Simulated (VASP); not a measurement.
# TePtS in VASP: single point with PBE+D3(BJ)

Aim: the single point of TePtS with PBE+D3(BJ).

Everything below comes from runs of VASP 6.6.1. Logs are shortened: lines on timing, memory, paths and dates and some standing lists are left out, and cuts for length are marked.

**1. The cell of the first run**

The cell holds a slab with vacuum, 3 atoms: a = 3.764 Å, b = 3.764 Å, c = 22.824 Å, α = 90.00°, β = 90.00°, γ = 120.00°.

**2. Single point, PBE+D3(BJ)**

File INCAR:

```
SYSTEM = TePtS
ALGO     = Normal         ! electronic algorithm
DIPOL    = 0.5 0.5 0.257
EDIFF    = 1E-6           ! SCF threshold, eV
ENCUT    = 400            ! plane-wave cutoff, eV
GGA      = PE             ! functional
GGA_COMPAT= .False.      
IDIPOL   = 3            
ISIF     = 2              ! what is computed and relaxed
ISMEAR   = 0              ! smearing method
IVDW     = 12             ! dispersion correction
LASPH    = .True.         ! aspherical terms in the spheres
LCHARG   = .True.         ! write CHGCAR
LDIPOL   = .True.       
LELF     = .True.         ! ELF
LREAL    = .False.        ! projectors in reciprocal space
LVACPOTAV= .True.       
LVHAR    = .True.       
LWAVE    = .False.        ! write WAVECAR
NBANDS   = 18             ! bands
NELM     = 120            ! most SCF steps
NELMDL   = -8           
PREC     = Accurate       ! precision mode
SIGMA    = 0.05           ! smearing width, eV
```

File KPOINTS:

```
k-points
0
Gamma
  9 9 1
  0 0 0
```

File POSCAR:

```
TePtS
1.0
    3.7641803022      0.0000000000      0.0000000000
   -1.8820901511      3.2598757661      0.0000000000
    0.0000000000      0.0000000000     22.8243714667
Pt S Te
1 1 1
Direct
    0.0000000000      0.0000000000      0.2611779370
    0.3333333333      0.6666666667      0.3137955297
    0.6666666667      0.3333333333      0.1971576745
```

Potentials or basis: VASP PAW PBE potentials, release 64 (Pt, S, Te).

On the command line:

```sh
$ cat potpaw_PBE.64/Pt/POTCAR potpaw_PBE.64/S/POTCAR potpaw_PBE.64/Te/POTCAR > POTCAR
$ mpirun -np 1 vasp_std > vasp.out
```

OUTCAR:

```text
SYSTEM = TePtS
   EDIFF = 1E-6
   ENCUT = 400
   GGA = PE
   ISIF = 2
   ISMEAR = 0
   IVDW = 12
   LASPH = .True.
   LREAL = .False.
   NELM = 120
   NELMDL = -8
   PREC = Accurate
 IVDW          = 12

 ion  position               nearest neighbor table
   1  0.000  0.000  0.261-   2 2.48   2 2.48   2 2.48   3 2.62   3 2.62   3 2.62
   2  0.333  0.667  0.314-   1 2.48   1 2.48   1 2.48
   3  0.667  0.333  0.197-   1 2.62   1 2.62   1 2.62

  LATTYP: Found a hexagonal cell.
 ALAT       =     3.7641803022
 C/A-ratio  =     6.0635701891

  Lattice vectors:

 A1 = (   3.7641803022,   0.0000000000,   0.0000000000)
 A2 = (  -1.8820901511,   3.2598757661,   0.0000000000)
 A3 = (   0.0000000000,   0.0000000000,  22.8243714667)

Analysis of symmetry for initial positions (statically):
=====================================================================
 Subroutine PRICEL returns:
 Original cell was already a primitive cell.

 Routine SETGRP: Setting up the symmetry group for a
 hexagonal supercell.

 Subroutine GETGRP returns: Found  6 space group operations
 (whereof  6 operations were pure point group operations)
 out of a pool of 24 trial point group operations.

The static configuration has the point symmetry C_3v.

Analysis of symmetry for dynamics (positions and initial velocities):
=====================================================================
 Subroutine PRICEL returns:
 Original cell was already a primitive cell.

 Routine SETGRP: Setting up the symmetry group for a
 hexagonal supercell.

 Subroutine GETGRP returns: Found  6 space group operations
 (whereof  6 operations were pure point group operations)
 out of a pool of 24 trial point group operations.

The dynamic configuration has the point symmetry C_3v.

 Subroutine INISYM returns: Found  6 space group operations
 (whereof  6 operations are pure point group operations),
 and found     1 'primitive' translations

----------------------------------------------------------------------------------------

                                     Primitive cell

  volume of cell :     280.0724

  direct lattice vectors                    reciprocal lattice vectors
     3.764180302  0.000000000  0.000000000     0.265662088  0.153380078  0.000000000
    -1.882090151  3.259875766  0.000000000     0.000000000  0.306760156  0.000000000
     0.000000000  0.000000000 22.824371467     0.000000000  0.000000000  0.043812817

  length of vectors
     3.764180302  3.764180302 22.824371467     0.306760156  0.306760156  0.043812817

  position of ions in fractional coordinates (direct lattice)
     0.000000000  0.000000000  0.261177937
     0.333333333  0.666666667  0.313795530
     0.666666667  0.333333333  0.197157674

  ion indices of the primitive-cell ions
   primitive index   ion index
                 1           1
                 2           2
                 3           3

----------------------------------------------------------------------------------------

 KPOINTS: k-points

Automatic generation of k-mesh.
 Grid dimensions read from file:
 generate k-points for:    9    9    1

 Generating k-lattice:

  Cartesian coordinates                     Fractional coordinates (reciprocal lattice)
     0.029518010  0.017042231  0.000000000     0.111111111  0.000000000  0.000000000
     0.000000000  0.034084462  0.000000000     0.000000000  0.111111111  0.000000000
     0.000000000  0.000000000  0.043812817     0.000000000  0.000000000  1.000000000

  Length of vectors
     0.034084462  0.034084462  0.043812817

  Shift w.r.t. Gamma in fractional coordinates (k-lattice)
     0.000000000  0.000000000  0.000000000

 Subroutine IBZKPT returns following result:
 ===========================================

 Found     12 irreducible k-points:

 Following reciprocal coordinates:
            Coordinates               Weight
  0.000000  0.000000  0.000000      1.000000
  0.111111  0.000000  0.000000      6.000000
  0.222222  0.000000  0.000000      6.000000
  0.333333  0.000000  0.000000      6.000000
  0.444444  0.000000  0.000000      6.000000
  0.111111  0.111111  0.000000      6.000000
  0.222222  0.111111  0.000000     12.000000
  0.333333  0.111111  0.000000     12.000000
  0.444444  0.111111  0.000000      6.000000
  0.222222  0.222222  0.000000      6.000000
  0.333333  0.222222  0.000000     12.000000
  0.333333  0.333333  0.000000      2.000000
   k-points           NKPTS =     12   k-points in BZ     NKDIM =     12   number of bands    NBANDS=     18
   number of dos      NEDOS =    301   number of ions     NIONS =      3
   total plane-waves  NPLWV = 117600
   dimension x,y,z NGX =    28 NGY =   28 NGZ =  150
   dimension x,y,z NGXF=    56 NGYF=   56 NGZF=  300
   ions per type =               1   1   1
   NGX,Y,Z   is equivalent  to a cutoff of  12.37, 12.37, 10.93 a.u.
   NGXF,Y,Z  is equivalent  to a cutoff of  24.73, 24.73, 21.85 a.u.
 SYSTEM =  TePtS
   PREC   = accura    normal or accurate (medium, high low for compatibility)
   ISTART =      0    job   : 0-new  1-cont  2-samecut
   ICHARG =      2    charge: 1-file 2-atom 10-const
   ISPIN  =      1    spin polarized calculation?
   LNONCOLLINEAR =      F non collinear calculations
   LSORBIT =      F    spin-orbit coupling
   LASPH  =      T    aspherical Exc in radial PAW
   ENCUT  =  400.0 eV  29.40 Ry    5.42 a.u.   6.14  6.14 37.22*2*pi/ulx,y,z
   NELM   =    120;   NELMIN=  2; NELMDL= -8     # of ELM steps
   EDIFF  = 0.1E-05   stopping-criterion for ELM
   LREAL  =      F    real-space projection
   EDIFFG = 0.1E-04   stopping-criterion for IOM
   NSW    =      0    number of steps for IOM
   IBRION =     -1    ionic relax: 0-MD 1-quasi-New 2-CG
   NFREE  =      0    steps in history (QN), initial steepest desc. (CG)
   ISIF   =      2    stress and relaxation
   ISYM   =      2    0-nonsym 1-usesym 2-fastsym
   POTIM  = 0.5000    time-step for ionic-motion
   TEBEG  =    0.0;   TEEND  =   0.0 temperature during run
   PSTRESS=    0.0 pullay stress
   NELECT =      22.0000    total number of electrons
   NUPDOWN=      -1.0000    fix difference up-down
   EMIN   =  10.00;   EMAX   =-10.00  energy-range for DOS
   EFERMI =   0.00;   METHOD = LEGACY
   ISMEAR =     0;   SIGMA  =   0.05  broadening in eV -4-tet -1-fermi 0-gaus
   EFERMI_NEDOS =   21; number of points for ismear=-14 and -15
   IALGO  =     38    algorithm
   IMIX   =      4    mixing-type and parameters
     AMIX     =   0.40;   BMIX     =  1.00
     AMIX_MAG =   1.60;   BMIX_MAG =  1.00
  volume/ion in A,a.u.               =      93.36       630.01
  Fermi-wavevector in a.u.,A,eV,Ry     =   0.701120  1.324924  6.688204  0.491569
  Thomas-Fermi vector in A             =   1.785460
   LORBIT       =      0    0 simple, 1 ext, 2 COOP (PROOUT), +10 PAW based schemes
   GGA     = PE    functional components
   LHFCALC =     F    Hartree Fock is set to
   AEXX    =    0.0000 exact exchange contribution
   IVDW    =    12    specifies the selected vdW correction
   LEPSILON=     F    determine dielectric tensor
   LRPA    =     F    only Hartree local field effects (RPA)
 non-spin polarized calculation
 Gauss-broadening in eV      SIGMA  =   0.05
  energy-cutoff  :      400.00
  volume of cell :      280.07
 maximum number of plane-waves:      5124
 NGX is ok and might be reduce to    28
   NGX = 13   NGY = 13   NGZ = 75

 number of electron      22.0000000 magnetization

 dipolmoment           0.000000      0.000000      0.101565 electrons x Angstroem

 Free energy of the ion-electron system (eV)
  ---------------------------------------------------
  ext. energy  EPLUGINS =         0.00000000
  ---------------------------------------------------
  free energy    TOTEN  =       -14.19050262 eV

  energy without entropy =      -14.19050262  energy(sigma->0) =      -14.19050262

 E-fermi :  -2.3669     XC(G=0):  -3.0150

 val. band max:       -2.6064455494   @ k =   0.1111   0.1111   0.0000
 cond. band min:      -1.7346158375   @ k =   0.3333   0.3333   0.0000
 fundamental gap:      0.8718297119
 Fermi energy:        -2.3669228574

 k-point     1 :       0.0000    0.0000    0.0000
  band No.  band energies     occupation
      1     -16.0421      2.00000
      2     -14.0234      2.00000
      3      -7.7918      2.00000
      4      -7.7918      2.00000
      5      -7.7455      2.00000
      6      -5.6932      2.00000
[... 10 lines left out ...]
     17       3.0087      0.00000
     18       3.9210      0.00000

 k-point     2 :       0.1111    0.0000    0.0000
  band No.  band energies     occupation
      1     -15.9065      2.00000
      2     -14.0160      2.00000
      3      -7.8889      2.00000
      4      -7.7152      2.00000
      5      -7.5414      2.00000
      6      -5.8552      2.00000
[... 10 lines left out ...]
     17       3.3520      0.00000
     18       4.0306      0.00000

 k-point     3 :       0.2222    0.0000    0.0000
  band No.  band energies     occupation
      1     -15.5370      2.00000
      2     -13.9878      2.00000
      3      -7.8880      2.00000
      4      -7.5338      2.00000
      5      -7.2317      2.00000
      6      -6.4484      2.00000
[... 10 lines left out ...]
     17       3.7692      0.00000
     18       4.3322      0.00000

 k-point     4 :       0.3333    0.0000    0.0000
  band No.  band energies     occupation
      1     -15.0746      2.00000
      2     -13.9036      2.00000
      3      -8.0566      2.00000
      4      -7.3874      2.00000
      5      -7.3593      2.00000
      6      -6.5237      2.00000
[... 123 lines left out ...]
      4      -7.5772      2.00000
      5      -7.0550      2.00000
      6      -6.7088      2.00000
[... 10 lines left out ...]
     17       4.7361      0.00000
     18       5.4912      0.00000

 k-point    11 :       0.3333    0.2222    0.0000
  band No.  band energies     occupation
      1     -14.6918      2.00000
      2     -13.6271      2.00000
      3      -8.3720      2.00000
      4      -7.5674      2.00000
      5      -7.0729      2.00000
      6      -6.4678      2.00000
[... 10 lines left out ...]
     17       5.2985      0.00000
     18       5.7012      0.00000

 k-point    12 :       0.3333    0.3333    0.0000
  band No.  band energies     occupation
      1     -14.6426      2.00000
      2     -13.5333      2.00000
      3      -8.0878      2.00000
      4      -7.8687      2.00000
      5      -7.3696      2.00000
      6      -6.2256      2.00000
[... 10 lines left out ...]
     17       5.5244      0.00000
     18       6.2339      0.00000

------------------------ aborting loop because EDIFF is reached ----------------------------------------

 Edisp (eV)   -0.93202

 E8    (eV) :    -0.4315

  FORCE on cell =-STRESS in cart. coord.  units (eV):
  Direction    XX          YY          ZZ          XY          YZ          ZX
  --------------------------------------------------------------------------------------
  -------------------------------------------------------------------------------------
  Total      -0.13554    -0.13554    -0.10608     0.00000     0.00000     0.00000
  in kB      -0.77539    -0.77539    -0.60683     0.00000     0.00000     0.00000
  external pressure =       -0.72 kB  Pullay stress =        0.00 kB

 VOLUME and BASIS-vectors are now :
 -----------------------------------------------------------------------------
  energy-cutoff  :      400.00
  volume of cell :      280.07
      direct lattice vectors                 reciprocal lattice vectors
     3.764180302  0.000000000  0.000000000     0.265662088  0.153380078  0.000000000
    -1.882090151  3.259875766  0.000000000     0.000000000  0.306760156  0.000000000
     0.000000000  0.000000000 22.824371467     0.000000000  0.000000000  0.043812817

 POSITION                                       TOTAL-FORCE (eV/Angst)
 -----------------------------------------------------------------------------------
      0.00000      0.00000      5.96122        -0.000000     -0.000000     -0.001499
     -0.00000      2.17325      7.16219         0.000000      0.000000     -0.030917
      1.88209      1.08663      4.50000        -0.000000     -0.000000      0.032417
 -----------------------------------------------------------------------------------
    total drift:                               -0.000000      0.000000     -0.000426

  FREE ENERGIE OF THE ION-ELECTRON SYSTEM (eV)
  ---------------------------------------------------
  free  energy   TOTEN  =       -15.1225194934 eV

  energy  without entropy=      -15.1225194934  energy(sigma->0) =      -15.12251949

 vacuum level on the upper side and lower side of the slab         3.646         2.148
```

Wall time 3.2 min (1 thread of Intel Xeon 8481C, shared host); peak memory 0.35 GiB.

What came out:

| Item | Value |
| --- | --- |
| Free energy | -15.1225 eV |
| Largest force | 0.032 eV/Å |
| Band gap on the k mesh | 0.87 eV (least direct gap 1.30 eV) |
| Dispersion energy per atom | -0.311 eV |

Forces in eV/Å, atoms in the order of the input:
```
Pt   0.000  0.000 -0.001
S    0.000  0.000 -0.031
Te   0.000  0.000  0.032
```

Caveat: spin-orbit coupling is left out, which moves the levels of the heavy elements.
